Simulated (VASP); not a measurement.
# CmSb (P6_3/mmc) in VASP: single point with PBE+U

Aim: the single point of CmSb with PBE+U.

Program: VASP 6.6.1. These are calculated values, not measurements. Logs are shortened: lines on timing, memory, paths and dates and some standing lists are left out, and cuts for length are marked.

**1. The cell of the first run**

The structure is hexagonal, space group P6_3/mmc (No. 194). Conventional cell: a = 4.847 Å, b = 4.847 Å, c = 6.756 Å, α = 90.00°, β = 90.00°, γ = 120.00°. Within 4.3 Å of Cm (site symmetry -3m) lie 6 Sb at 3.27 Å and 2 Cm at 3.38 Å. Sb (site symmetry -6m2) has 6 Cm at 3.27 Å and 6 Sb at 4.39 Å within 4.4 Å.

**2. Single point, PBE+U, collinear spin**

INCAR

```
  PREC = Accurate
  ENCUT = 520
  EDIFF = 1E-6
  ISMEAR = 0
  SIGMA = 0.05
  LREAL = False
  LASPH = True
  NELM = 150
  ALGO = Fast
  ISIF = 2
  LWAVE = False
  LCHARG = False
  ISPIN = 2
  MAGMOM = 7 7 0 0
  LORBIT = 11
  LMAXMIX = 6
  LDAU = True
  LDAUTYPE = 2
  LDAUL = 3 -1
  LDAUU = 4 0
  LDAUJ = 0 0
  LDAUPRINT = 1
  GGA = PE
  NBANDS = 35
```

KPOINTS

```
Automatic mesh
0
Gamma
  4 4 4
```

POSCAR

```
CmSb
1.0
    4.8473489594      0.0000000000      0.0000000000
   -2.4236744797      4.1979273399      0.0000000000
    0.0000000000      0.0000000000      6.7560177262
Cm Sb
2 2
Direct
    0.0000000000      0.0000000000      0.0000000000
    0.0000000000      0.0000000000      0.5000000000
    0.3333333333      0.6666666667      0.2500000000
    0.6666666667      0.3333333333      0.7500000000
```

Potentials or basis: VASP PAW PBE potentials, release 64 (Cm, Sb).

Command:

```
cat potpaw_PBE.64/Cm/POTCAR potpaw_PBE.64/Sb/POTCAR > POTCAR
mpirun -np 1 vasp_std > vasp.out
```

OUTCAR:

```text
PREC = Accurate
   ENCUT = 520
   EDIFF = 1E-6
   ISMEAR = 0
   LREAL = False
   LASPH = True
   NELM = 150
   ISIF = 2
   ISPIN = 2
   LORBIT = 11
   GGA = PE

 ion  position               nearest neighbor table
   1  0.000  0.000  0.000-   3 3.27   4 3.27   4 3.27   3 3.27   4 3.27   3 3.27   2 3.38   2 3.38

   2  0.000  0.000  0.500-   3 3.27   4 3.27   4 3.27   3 3.27   4 3.27   3 3.27   1 3.38   1 3.38

   3  0.333  0.667  0.250-   1 3.27   2 3.27   1 3.27   2 3.27   1 3.27   2 3.27
   4  0.667  0.333  0.750-   1 3.27   2 3.27   1 3.27   2 3.27   1 3.27   2 3.27

  LATTYP: Found a hexagonal cell.
 ALAT       =     4.8473489594
 C/A-ratio  =     1.3937551810

  Lattice vectors:

 A1 = (   4.8473489594,   0.0000000000,   0.0000000000)
 A2 = (  -2.4236744797,   4.1979273399,   0.0000000000)
 A3 = (   0.0000000000,   0.0000000000,   6.7560177262)

Analysis of symmetry for initial positions (statically):
=====================================================================
 Subroutine PRICEL returns:
 Original cell was already a primitive cell.

 Routine SETGRP: Setting up the symmetry group for a
 hexagonal supercell.

 Subroutine GETGRP returns: Found 24 space group operations
 (whereof 12 operations were pure point group operations)
 out of a pool of 24 trial point group operations.

The static configuration has the point symmetry D_3d.
 The point group associated with its full space group is D_6h.

Analysis of symmetry for dynamics (positions and initial velocities):
=====================================================================
 Subroutine PRICEL returns:
 Original cell was already a primitive cell.

 Routine SETGRP: Setting up the symmetry group for a
 hexagonal supercell.

 Subroutine GETGRP returns: Found 24 space group operations
 (whereof 12 operations were pure point group operations)
 out of a pool of 24 trial point group operations.

The dynamic configuration has the point symmetry D_3d.
 The point group associated with its full space group is D_6h.

Analysis of structural, dynamic, and magnetic symmetry:
=====================================================================
 Subroutine PRICEL returns:
 Original cell was already a primitive cell.

 Routine SETGRP: Setting up the symmetry group for a
 hexagonal supercell.

 Subroutine GETGRP returns: Found 24 space group operations
 (whereof 12 operations were pure point group operations)
 out of a pool of 24 trial point group operations.

The overall configuration has the point symmetry D_3d.
 The point group associated with its full space group is D_6h.

 Subroutine INISYM returns: Found 24 space group operations
 (whereof 12 operations are pure point group operations),
 and found     1 'primitive' translations

----------------------------------------------------------------------------------------

                                     Primitive cell

  volume of cell :     137.4770

[... 177 lines left out ...]
  0.0000  0.0000  0.0006  0.0000  0.0000  0.9898 -0.0000
  0.0000  0.0000 -0.0000 -0.0000  0.0000 -0.0000  0.9906

spin component  2

  0.0112  0.0000  0.0000 -0.0071  0.0000 -0.0000 -0.0000
  0.0000  0.0107  0.0000 -0.0000  0.0031  0.0000  0.0000
  0.0000  0.0000  0.0079 -0.0000  0.0000  0.0031 -0.0000
 -0.0071 -0.0000 -0.0000  0.0060 -0.0000  0.0000  0.0000
  0.0000  0.0031  0.0000 -0.0000  0.0079 -0.0000  0.0000
 -0.0000  0.0000  0.0031  0.0000 -0.0000  0.0107  0.0000
 -0.0000  0.0000 -0.0000  0.0000  0.0000  0.0000  0.0045

 occupancies and eigenvectors

  o =  0.0011  v =  0.0000  0.0000  0.0000  0.0000  0.0000  0.0000  0.0000 -0.5742  0.0000  0.0000 -0.8187 -0.0000  0.0000  0.0000      0.0000  0.0000  0.0000  0.0000  0.0000  0.0000  0.0000  0.0000  0.0000  0.0000  0.0000  0.0000  0.0000  0.0000
  o =  0.0045  v =  0.0000  0.0000  0.0000  0.0000  0.0000  0.0000  0.0000 -0.0000 -0.0000 -0.0000  0.0000  0.0000  0.0000 -1.0000      0.0000  0.0000  0.0000  0.0000  0.0000  0.0000  0.0000  0.0000  0.0000  0.0000  0.0000  0.0000  0.0000  0.0000
  o =  0.0060  v =  0.0000  0.0000  0.0000  0.0000  0.0000  0.0000  0.0000 -0.0000  0.5415  0.0000  0.0000 -0.8407 -0.0000 -0.0000      0.0000  0.0000  0.0000  0.0000  0.0000  0.0000  0.0000  0.0000  0.0000  0.0000  0.0000  0.0000  0.0000  0.0000
  o =  0.0060  v =  0.0000  0.0000  0.0000  0.0000  0.0000  0.0000  0.0000 -0.0000 -0.0000  0.8407  0.0000  0.0000 -0.5415  0.0000      0.0000  0.0000  0.0000  0.0000  0.0000  0.0000  0.0000  0.0000  0.0000  0.0000  0.0000  0.0000  0.0000  0.0000
  o =  0.0127  v =  0.0000  0.0000  0.0000  0.0000  0.0000  0.0000  0.0000  0.0000 -0.8407 -0.0000 -0.0000 -0.5415 -0.0000 -0.0000      0.0000  0.0000  0.0000  0.0000  0.0000  0.0000  0.0000  0.0000  0.0000  0.0000  0.0000  0.0000  0.0000  0.0000
  o =  0.0127  v =  0.0000  0.0000  0.0000  0.0000  0.0000  0.0000  0.0000 -0.0000  0.0000 -0.5415  0.0000  0.0000 -0.8407  0.0000      0.0000  0.0000  0.0000  0.0000  0.0000  0.0000  0.0000  0.0000  0.0000  0.0000  0.0000  0.0000  0.0000  0.0000
  o =  0.0162  v =  0.0000  0.0000  0.0000  0.0000  0.0000  0.0000  0.0000 -0.8187 -0.0000 -0.0000  0.5742 -0.0000  0.0000  0.0000      0.0000  0.0000  0.0000  0.0000  0.0000  0.0000  0.0000  0.0000  0.0000  0.0000  0.0000  0.0000  0.0000  0.0000
  o =  0.9850  v = -0.3255 -0.0000  0.0000  0.9455  0.0000 -0.0000  0.0000  0.0000  0.0000  0.0000  0.0000  0.0000  0.0000  0.0000      0.0000  0.0000  0.0000  0.0000  0.0000  0.0000  0.0000  0.0000  0.0000  0.0000  0.0000  0.0000  0.0000  0.0000
  o =  0.9890  v = -0.0000  0.6366 -0.0000  0.0000 -0.7712  0.0000  0.0000  0.0000  0.0000  0.0000  0.0000  0.0000  0.0000  0.0000      0.0000  0.0000  0.0000  0.0000  0.0000  0.0000  0.0000  0.0000  0.0000  0.0000  0.0000  0.0000  0.0000  0.0000
  o =  0.9890  v =  0.0000 -0.0000 -0.7712  0.0000  0.0000  0.6366 -0.0000  0.0000  0.0000  0.0000  0.0000  0.0000  0.0000  0.0000      0.0000  0.0000  0.0000  0.0000  0.0000  0.0000  0.0000  0.0000  0.0000  0.0000  0.0000  0.0000  0.0000  0.0000
  o =  0.9903  v = -0.0000 -0.7712  0.0000 -0.0000 -0.6366  0.0000  0.0000  0.0000  0.0000  0.0000  0.0000  0.0000  0.0000  0.0000      0.0000  0.0000  0.0000  0.0000  0.0000  0.0000  0.0000  0.0000  0.0000  0.0000  0.0000  0.0000  0.0000  0.0000
  o =  0.9903  v = -0.0000  0.0000  0.6366 -0.0000  0.0000  0.7712  0.0000  0.0000  0.0000  0.0000  0.0000  0.0000  0.0000  0.0000      0.0000  0.0000  0.0000  0.0000  0.0000  0.0000  0.0000  0.0000  0.0000  0.0000  0.0000  0.0000  0.0000  0.0000
  o =  0.9906  v =  0.0000 -0.0000  0.0000  0.0000 -0.0000  0.0000 -1.0000  0.0000  0.0000  0.0000  0.0000  0.0000  0.0000  0.0000      0.0000  0.0000  0.0000  0.0000  0.0000  0.0000  0.0000  0.0000  0.0000  0.0000  0.0000  0.0000  0.0000  0.0000
  o =  0.9913  v = -0.9455 -0.0000 -0.0000 -0.3255 -0.0000 -0.0000 -0.0000  0.0000  0.0000  0.0000  0.0000  0.0000  0.0000  0.0000      0.0000  0.0000  0.0000  0.0000  0.0000  0.0000  0.0000  0.0000  0.0000  0.0000  0.0000  0.0000  0.0000  0.0000

 number of electron      45.9999997 magnetization      14.1722916

 Free energy of the ion-electron system (eV)
  ---------------------------------------------------
  ext. energy  EPLUGINS =         0.00000000
  ---------------------------------------------------
  free energy    TOTEN  =       -45.62195408 eV

  energy without entropy =      -45.61933167  energy(sigma->0) =      -45.62064288

 E-fermi :   6.3193     XC(G=0):  -9.5659

 val. band max:        6.2657590375   @ k =   0.2500   0.0000   0.2500
 cond. band min:       6.3295919104   @ k =   0.5000   0.0000   0.2500
 fundamental gap:      0.0638328729
 Fermi energy:         6.3193440950

 spin component 1

 k-point     1 :       0.0000    0.0000    0.0000
  band No.  band energies     occupation
      1     -45.9159      1.00000
      2     -45.8803      1.00000
      3     -16.2031      1.00000
      4     -15.6508      1.00000
      5     -15.6508      1.00000
      6     -15.5382      1.00000
[... 445 lines left out ...]
     34       9.0116      0.00000
     35       9.1817      0.00000
 Fermi energy:         6.3193440950

 spin component 2

 k-point     1 :       0.0000    0.0000    0.0000
  band No.  band energies     occupation
      1     -42.0918      1.00000
      2     -42.0496      1.00000
      3     -13.4437      1.00000
      4     -12.8762      1.00000
      5     -12.8762      1.00000
      6     -12.7334      1.00000
[... 445 lines left out ...]
     34      10.4638      0.00000
     35      10.5839      0.00000

------------------------ aborting loop because EDIFF is reached ----------------------------------------

  FORCE on cell =-STRESS in cart. coord.  units (eV):
  Direction    XX          YY          ZZ          XY          YZ          ZX
  --------------------------------------------------------------------------------------
  -------------------------------------------------------------------------------------
  Total       -4.2800198     -4.2800198      6.1017468      0.0000000      0.0000000      0.0000000
  in kB      -49.8799919    -49.8799919     71.1106714      0.0000000      0.0000000      0.0000000
  external PRESSURE =      -9.5497708 kB  Pullay stress =       0.0000000 kB

 VOLUME and BASIS-vectors are now :
 -----------------------------------------------------------------------------
  energy-cutoff  :      520.00
  volume of cell :      137.48
      direct lattice vectors                 reciprocal lattice vectors
     4.847348959  0.000000000  0.000000000     0.206298331  0.119106397  0.000000000
    -2.423674480  4.197927340  0.000000000     0.000000000  0.238212794  0.000000000
     0.000000000  0.000000000  6.756017726     0.000000000  0.000000000  0.148016189

 POSITION                                       TOTAL-FORCE (eV/Angst)
 -----------------------------------------------------------------------------------
      0.00000      0.00000      0.00000         0.000000      0.000000     -0.000000
      0.00000      0.00000      3.37801         0.000000      0.000000     -0.000000
     -0.00000      2.79862      1.68900         0.000000     -0.000000      0.000000
      2.42367      1.39931      5.06701        -0.000000      0.000000     -0.000000
 -----------------------------------------------------------------------------------
    total drift:                               -0.000000      0.000000      0.000000

  FREE ENERGIE OF THE ION-ELECTRON SYSTEM (eV)
  ---------------------------------------------------
  free  energy   TOTEN  =       -45.6219540805 eV

  energy  without entropy=      -45.6193316706  energy(sigma->0) =      -45.62064288

 total charge

# of ion       s       p       d       f       tot
--------------------------------------------------
    1        2.182   6.237   0.683   6.969  16.071
    2        2.182   6.237   0.683   6.969  16.071
    3        1.121   1.366   0.012   0.000   2.498
    4        1.121   1.366   0.012   0.000   2.498
--------------------------------------------------
tot          6.606  15.206   1.389  13.938  37.138

 magnetization (x)

# of ion       s       p       d       f       tot
--------------------------------------------------
    1        0.038  -0.099   0.191   6.853   6.983
    2        0.038  -0.099   0.191   6.853   6.983
    3       -0.009  -0.111   0.003   0.000  -0.117
    4       -0.009  -0.111   0.003   0.000  -0.117
--------------------------------------------------
tot          0.057  -0.421   0.388  13.706  13.731
```

It took 3.8 min on 1 thread of Intel Xeon Platinum 8375C at 2.90GHz (Ice Lake), shared host; peak memory 0.34 GiB.

What came out:

```
Free energy                                           : -45.6220 eV
Pressure                                              : -1.0 GPa
Net moment                                            : 14.17 μB per cell
Site moments                                          : Cm +6.98; Sb -0.12 μB
Valence electrons inside the program's atomic spheres : Cm 16.07; Sb 2.50
```

Levels at points of the mesh, in eV from the Fermi level:
Spin up:
```csv
k point,band 27,band 28,band 29,band 30,band 31,band 32,band 33,band 34
"(0.00, 0.00, 0.00)",-1.97,-1.08,0.66,0.66,1.03,1.03,1.75,1.84
"(0.50, 0.00, 0.00)",-1.55,-0.87,-0.82,-0.70,-0.34,1.76,2.41,2.50
"(0.00, 0.00, 0.50)",-0.99,-0.99,-0.99,-0.99,1.44,1.49,1.77,1.77
"(0.50, 0.00, 0.50)",-1.06,-1.06,-0.58,-0.58,1.39,1.39,2.60,2.81
```
Spin down:
```csv
k point,band 14,band 15,band 16,band 17,band 18,band 19
"(0.00, 0.00, 0.00)",0.31,0.31,0.47,0.91,1.64,1.64
"(0.50, 0.00, 0.00)",-0.90,-0.79,-0.55,0.27,2.50,2.63
"(0.00, 0.00, 0.50)",-0.94,-0.94,-0.94,2.16,2.17,2.27
"(0.50, 0.00, 0.50)",-0.95,-0.37,-0.37,1.87,1.87,2.61
```

Eigenvalues of the final occupation matrices:
| site | spin | trace | eigenvalues |
| --- | --- | --- | --- |
| site 1 f | 1 | 6.93 | 0.98 0.99 0.99 0.99 0.99 0.99 0.99 |
| site 1 f | 2 | 0.06 | 0.00 0.00 0.01 0.01 0.01 0.01 0.02 |
| site 2 f | 1 | 6.93 | 0.98 0.99 0.99 0.99 0.99 0.99 0.99 |
| site 2 f | 2 | 0.06 | 0.00 0.00 0.01 0.01 0.01 0.01 0.02 |

Caveat: the k points lie up to 0.37 Å⁻¹ apart; the magnetic or orbital state may not be the lowest; spin-orbit coupling is left out, which moves the levels of the heavy elements; the U is typed as a test and isn't derived for this compound.
